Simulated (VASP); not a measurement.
# Ti6Mo (P4/mmm) in VASP: single point with PBE

Aim: the single point of Ti6Mo with PBE.

All numbers are computed with VASP 6.6.1; they aren't measurements. Logs are shortened: lines on timing, memory, paths and dates and some standing lists are left out, and cuts for length are marked.

## (1) The cell of the first run

Symmetry: P4/mmm, No. 123, tetragonal system. The conventional cell has a = 5.385 Å, b = 5.385 Å, c = 4.977 Å, α = 90.00°, β = 90.00°, γ = 90.00°. Ti (site symmetry mmm) has 4 Ti at 2.68 Å and 2 Mo at 2.69 Å within 3.5 Å. Within 2.7 Å of Ti (site symmetry m2m) lie 5 Ti at 1.99 to 2.68 Å. Within 3.6 Å of Mo (site symmetry 4/mmm) lie 4 Ti at 2.69 Å.

The cell was generated, and may not be a known phase.

## (2) Single point, PBE

Input file INCAR:

```
SYSTEM = Ti6Mo
PREC     = Accurate       ! precision mode
ENCUT    = 500            ! plane-wave cutoff, eV
EDIFF    = 1E-6           ! SCF threshold, eV
ISMEAR   = 0              ! smearing method
SIGMA    = 0.2            ! smearing width, eV
LREAL    = .FALSE.        ! projectors in reciprocal space
LASPH    = .TRUE.         ! aspherical terms in the spheres
NELM     = 120            ! most SCF steps
ALGO     = Normal         ! electronic algorithm
ISIF     = 2              ! what is computed and relaxed
LWAVE    = .FALSE.        ! write WAVECAR
LCHARG   = .TRUE.         ! write CHGCAR
GGA      = PE             ! functional
LELF     = .TRUE.         ! ELF
LVHAR    = .TRUE.       
NBANDS   = 52             ! bands
GGA_COMPAT= .FALSE.
```

Input file KPOINTS:

```
regular mesh
0
G
  3 3 5
  0 0 0
```

Input file POSCAR:

```
Ti6Mo
1.0
    5.3852671753      0.0000000000      0.0000000000
    0.0000000000      5.3852671753      0.0000000000
    0.0000000000      0.0000000000      4.9770949069
Ti Mo
6 1
Direct
    0.0000000000      0.5000000000      0.0000000000
    0.5000000000      0.0000000000      0.0000000000
    0.6845523224      0.0000000000      0.5000000000
    0.3154476776      0.0000000000      0.5000000000
    0.0000000000      0.6845523224      0.5000000000
    0.0000000000      0.3154476776      0.5000000000
    0.5000000000      0.5000000000      0.0000000000
```

Potentials or basis: VASP PAW PBE potentials, release 64 (Ti_sv, Mo_sv).

Command:

```console
> cat potpaw_PBE.64/Ti_sv/POTCAR potpaw_PBE.64/Mo_sv/POTCAR > POTCAR
> mpirun -np 1 vasp_std > vasp.out
```

OUTCAR:

```text
SYSTEM = Ti6Mo
   PREC = Accurate
   ENCUT = 500
   EDIFF = 1E-6
   ISMEAR = 0
   LREAL = .FALSE.
   LASPH = .TRUE.
   NELM = 120
   ISIF = 2
   GGA = PE

 ion  position               nearest neighbor table
   1  0.000  0.500  0.000-   5 2.68   6 2.68   5 2.68   6 2.68   7 2.69   7 2.69
   2  0.500  0.000  0.000-   3 2.68   4 2.68   3 2.68   4 2.68   7 2.69   7 2.69
   3  0.685  0.000  0.500-   4 1.99   5 2.40   6 2.40   2 2.68   2 2.68
   4  0.315  0.000  0.500-   3 1.99   5 2.40   6 2.40   2 2.68   2 2.68
   5  0.000  0.685  0.500-   6 1.99   4 2.40   3 2.40   1 2.68   1 2.68
   6  0.000  0.315  0.500-   5 1.99   4 2.40   3 2.40   1 2.68   1 2.68
   7  0.500  0.500  0.000-   1 2.69   2 2.69   2 2.69   1 2.69

  LATTYP: Found a simple tetragonal cell.
 ALAT       =     5.3852671753
 C/A-ratio  =     0.9242057534

  Lattice vectors:

 A1 = (   5.3852671753,   0.0000000000,   0.0000000000)
 A2 = (   0.0000000000,   5.3852671753,   0.0000000000)
 A3 = (   0.0000000000,   0.0000000000,   4.9770949069)

Analysis of symmetry for initial positions (statically):
=====================================================================
 Subroutine PRICEL returns:
 Original cell was already a primitive cell.

 Routine SETGRP: Setting up the symmetry group for a
 simple tetragonal supercell.

 Subroutine GETGRP returns: Found 16 space group operations
 (whereof 16 operations were pure point group operations)
 out of a pool of 16 trial point group operations.

The static configuration has the point symmetry D_4h.

Analysis of symmetry for dynamics (positions and initial velocities):
=====================================================================
 Subroutine PRICEL returns:
 Original cell was already a primitive cell.

 Routine SETGRP: Setting up the symmetry group for a
 simple tetragonal supercell.

 Subroutine GETGRP returns: Found 16 space group operations
 (whereof 16 operations were pure point group operations)
 out of a pool of 16 trial point group operations.

The dynamic configuration has the point symmetry D_4h.

 Subroutine INISYM returns: Found 16 space group operations
 (whereof 16 operations are pure point group operations),
 and found     1 'primitive' translations

----------------------------------------------------------------------------------------

                                     Primitive cell

  volume of cell :     144.3412

  direct lattice vectors                    reciprocal lattice vectors
     5.385267175  0.000000000  0.000000000     0.185691808  0.000000000  0.000000000
     0.000000000  5.385267175  0.000000000     0.000000000  0.185691808  0.000000000
     0.000000000  0.000000000  4.977094907     0.000000000  0.000000000  0.200920420

  length of vectors
     5.385267175  5.385267175  4.977094907     0.185691808  0.185691808  0.200920420

  position of ions in fractional coordinates (direct lattice)
     0.000000000  0.500000000  0.000000000
     0.500000000  0.000000000  0.000000000
     0.684552322  0.000000000  0.500000000
     0.315447678  0.000000000  0.500000000
     0.000000000  0.684552322  0.500000000
     0.000000000  0.315447678  0.500000000
     0.500000000  0.500000000  0.000000000

  ion indices of the primitive-cell ions
   primitive index   ion index
                 1           1
                 2           2
                 3           3
                 4           4
                 5           5
                 6           6
                 7           7

----------------------------------------------------------------------------------------

 KPOINTS: regular mesh

Automatic generation of k-mesh.
 Grid dimensions read from file:
 generate k-points for:    3    3    5

 Generating k-lattice:

  Cartesian coordinates                     Fractional coordinates (reciprocal lattice)
     0.061897269  0.000000000  0.000000000     0.333333333  0.000000000  0.000000000
     0.000000000  0.061897269  0.000000000     0.000000000  0.333333333  0.000000000
     0.000000000  0.000000000  0.040184084     0.000000000  0.000000000  0.200000000

  Length of vectors
     0.061897269  0.061897269  0.040184084

  Shift w.r.t. Gamma in fractional coordinates (k-lattice)
     0.000000000  0.000000000  0.000000000

 Subroutine IBZKPT returns following result:
 ===========================================

 Found      9 irreducible k-points:

 Following reciprocal coordinates:
            Coordinates               Weight
  0.000000  0.000000  0.000000      1.000000
  0.333333  0.000000  0.000000      4.000000
  0.333333  0.333333  0.000000      4.000000
  0.000000  0.000000  0.200000      2.000000
  0.333333  0.000000  0.200000      8.000000
  0.333333  0.333333  0.200000      8.000000
  0.000000  0.000000  0.400000      2.000000
  0.333333  0.000000  0.400000      8.000000
  0.333333  0.333333  0.400000      8.000000
   k-points           NKPTS =      9   k-points in BZ     NKDIM =      9   number of bands    NBANDS=     52
   number of dos      NEDOS =    301   number of ions     NIONS =      7
   total plane-waves  NPLWV =  57600
   dimension x,y,z NGX =    40 NGY =   40 NGZ =   36
   dimension x,y,z NGXF=    80 NGYF=   80 NGZF=   72
   ions per type =               6   1
   NGX,Y,Z   is equivalent  to a cutoff of  12.35, 12.35, 12.02 a.u.
   NGXF,Y,Z  is equivalent  to a cutoff of  24.70, 24.70, 24.05 a.u.
 SYSTEM =  Ti6Mo
   PREC   = accura    normal or accurate (medium, high low for compatibility)
   ISTART =      0    job   : 0-new  1-cont  2-samecut
   ICHARG =      2    charge: 1-file 2-atom 10-const
   ISPIN  =      1    spin polarized calculation?
   LNONCOLLINEAR =      F non collinear calculations
   LSORBIT =      F    spin-orbit coupling
   LASPH  =      T    aspherical Exc in radial PAW
   ENCUT  =  500.0 eV  36.75 Ry    6.06 a.u.   9.82  9.82  9.07*2*pi/ulx,y,z
   NELM   =    120;   NELMIN=  2; NELMDL= -5     # of ELM steps
   EDIFF  = 0.1E-05   stopping-criterion for ELM
   LREAL  =      F    real-space projection
   EDIFFG = 0.1E-04   stopping-criterion for IOM
   NSW    =      0    number of steps for IOM
   IBRION =     -1    ionic relax: 0-MD 1-quasi-New 2-CG
   NFREE  =      0    steps in history (QN), initial steepest desc. (CG)
   ISIF   =      2    stress and relaxation
   ISYM   =      2    0-nonsym 1-usesym 2-fastsym
   POTIM  = 0.5000    time-step for ionic-motion
   TEBEG  =    0.0;   TEEND  =   0.0 temperature during run
   PSTRESS=    0.0 pullay stress
   NELECT =      86.0000    total number of electrons
   NUPDOWN=      -1.0000    fix difference up-down
   EMIN   =  10.00;   EMAX   =-10.00  energy-range for DOS
   EFERMI =   0.00;   METHOD = LEGACY
   ISMEAR =     0;   SIGMA  =   0.20  broadening in eV -4-tet -1-fermi 0-gaus
   EFERMI_NEDOS =   21; number of points for ismear=-14 and -15
   IALGO  =     38    algorithm
   IMIX   =      4    mixing-type and parameters
     AMIX     =   0.40;   BMIX     =  1.00
     AMIX_MAG =   1.60;   BMIX_MAG =  1.00
  volume/ion in A,a.u.               =      20.62       139.15
  Fermi-wavevector in a.u.,A,eV,Ry     =   1.377561  2.603213 25.819426  1.897674
  Thomas-Fermi vector in A             =   2.502703
   LORBIT       =      0    0 simple, 1 ext, 2 COOP (PROOUT), +10 PAW based schemes
   GGA     = PE    functional components
   LHFCALC =     F    Hartree Fock is set to
   AEXX    =    0.0000 exact exchange contribution
   IVDW    =     0    specifies the selected vdW correction
   LEPSILON=     F    determine dielectric tensor
   LRPA    =     F    only Hartree local field effects (RPA)
 non-spin polarized calculation
 Gauss-broadening in eV      SIGMA  =   0.20
  energy-cutoff  :      500.00
  volume of cell :      144.34
 maximum number of plane-waves:      3672
 NGX is ok and might be reduce to    40

 number of electron      86.0000008 magnetization

 Free energy of the ion-electron system (eV)
  ---------------------------------------------------
  ext. energy  EPLUGINS =         0.00000000
  ---------------------------------------------------
  free energy    TOTEN  =       -47.54151078 eV

  energy without entropy =      -47.32522940  energy(sigma->0) =      -47.43337009

 E-fermi :   6.3762     XC(G=0): -10.5628

 val. band max:        6.3447943014   @ k =   0.3333   0.3333   0.2000
 cond. band min:       6.3984489292   @ k =   0.3333   0.3333   0.2000
 fundamental gap:      0.0536546278
 Fermi energy:         6.3762118872

 k-point     1 :       0.0000    0.0000    0.0000
  band No.  band energies     occupation
      1     -54.1676      2.00000
      2     -50.3968      2.00000
      3     -50.3662      2.00000
      4     -50.2309      2.00000
      5     -49.9792      2.00000
      6     -49.2918      2.00000
[... 44 lines left out ...]
     51       7.8791      0.00000
     52       7.8796      0.00000

 k-point     2 :       0.3333    0.0000    0.0000
  band No.  band energies     occupation
      1     -54.1672      2.00000
      2     -50.3841      2.00000
      3     -50.3702      2.00000
      4     -50.1829      2.00000
      5     -50.0552      2.00000
      6     -49.2918      2.00000
[... 44 lines left out ...]
     51       7.8748      0.00000
     52       8.0907      0.00000

 k-point     3 :       0.3333    0.3333    0.0000
  band No.  band energies     occupation
      1     -54.1668      2.00000
      2     -50.3791      2.00000
      3     -50.3727      2.00000
      4     -50.1479      2.00000
      5     -50.0824      2.00000
      6     -49.4102      2.00000
[... 44 lines left out ...]
     51       7.7166      0.00000
     52       7.8060      0.00000
[... 221 lines left out ...]
 k-point     8 :       0.3333    0.0000    0.4000
  band No.  band energies     occupation
      1     -54.1672      2.00000
      2     -50.3565      2.00000
      3     -50.3543      2.00000
      4     -50.2116      2.00000
      5     -50.0722      2.00000
      6     -49.2917      2.00000
[... 44 lines left out ...]
     51       8.0646      0.00000
     52       8.0732      0.00000

 k-point     9 :       0.3333    0.3333    0.4000
  band No.  band energies     occupation
      1     -54.1668      2.00000
      2     -50.3560      2.00000
      3     -50.3551      2.00000
      4     -50.1720      2.00000
      5     -50.1010      2.00000
      6     -49.4102      2.00000
[... 44 lines left out ...]
     51       7.8597      0.00000
     52       8.2210      0.00000

------------------------ aborting loop because EDIFF is reached ----------------------------------------

  FORCE on cell =-STRESS in cart. coord.  units (eV):
  Direction    XX          YY          ZZ          XY          YZ          ZX
  --------------------------------------------------------------------------------------
  -------------------------------------------------------------------------------------
  Total        0.8595759      0.8595759     -0.1276671      0.0000000     -0.0000000      0.0000000
  in kB        9.5412303      9.5412303     -1.4170952      0.0000000     -0.0000000      0.0000000
  external PRESSURE =       5.8884551 kB  Pullay stress =       0.0000000 kB

 VOLUME and BASIS-vectors are now :
 -----------------------------------------------------------------------------
  energy-cutoff  :      500.00
  volume of cell :      144.34
      direct lattice vectors                 reciprocal lattice vectors
     5.385267175  0.000000000  0.000000000     0.185691808  0.000000000  0.000000000
     0.000000000  5.385267175  0.000000000     0.000000000  0.185691808  0.000000000
     0.000000000  0.000000000  4.977094907     0.000000000  0.000000000  0.200920420

 POSITION                                       TOTAL-FORCE (eV/Angst)
 -----------------------------------------------------------------------------------
      0.00000      2.69263      0.00000        -0.000000      0.000000      0.000000
      2.69263      0.00000      0.00000        -0.000000      0.000000      0.000000
      3.68650      0.00000      2.48855         0.458978      0.000000     -0.000000
      1.69877      0.00000      2.48855        -0.458978      0.000000      0.000000
      0.00000      3.68650      2.48855         0.000000      0.458978     -0.000000
      0.00000      1.69877      2.48855        -0.000000     -0.458978     -0.000000
      2.69263      2.69263      0.00000        -0.000000      0.000000      0.000000
 -----------------------------------------------------------------------------------
    total drift:                                0.000000      0.000000     -0.000000

  FREE ENERGIE OF THE ION-ELECTRON SYSTEM (eV)
  ---------------------------------------------------
  free  energy   TOTEN  =       -47.5415107776 eV

  energy  without entropy=      -47.3252294019  energy(sigma->0) =      -47.43337009
```

Wall time 90 s (1 thread of Intel Xeon (Emerald Rapids), shared host); peak memory 0.24 GiB.

What came out:

* Free energy: -47.5415 eV
* Pressure: 0.6 GPa
* Largest force: 0.459 eV/Å
* Band gap on the k mesh: zero (bands 43 and 44 overlap by 0.35 eV)

Forces on the atoms (eV/Å):
```
Ti   0.000  0.000  0.000
Ti   0.000  0.000  0.000
Ti   0.459  0.000  0.000
Ti  -0.459  0.000  0.000
Ti   0.000  0.459  0.000
Ti   0.000 -0.459  0.000
Mo   0.000  0.000  0.000
```

Caveat: the k points lie up to 0.39 Å⁻¹ apart; atoms lie so close that the PAW spheres overlap strongly, which falsifies energies and pressures.

The gap in the log of VASP goes by the Fermi energy; the results here count the filled bands.